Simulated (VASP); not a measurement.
# C: single point with PBE+D4

The system is C.

```
CELL_PARAMETERS angstrom
2.45981 0.00000 0.00000
-1.22990 2.13025 0.00000
0.00000 0.00000 6.69682
ATOMIC_POSITIONS crystal
C 0.00000 0.00000 0.00249
C 0.00000 0.00000 0.50249
C 0.33333 0.66667 0.00251
C 0.66667 0.33333 0.50251
```

```
Program             : VASP 6.6.1
Task                : single point
Functional          : PBE
Dispersion          : D4
Potentials or basis : VASP PAW PBE potentials, release 64 (C)
Cutoff              : 600 eV
k mesh              : 10 × 10 × 3
Occupations         : gaussian, width 0.1 eV
Spin                : no spin polarisation
```

| Property | Result |
| --- | --- |
| Pressure | 0.0 GPa |
| Dispersion energy per atom | -0.176 eV |

Stress tensor (GPa, compression positive):
```
 0.16  0.00  0.00
 0.00  0.16  0.00
 0.00  0.00 -0.38
```

It took 31 s on 1 thread of Intel Xeon 8481C, on a shared host, peak memory 0.15 GiB.
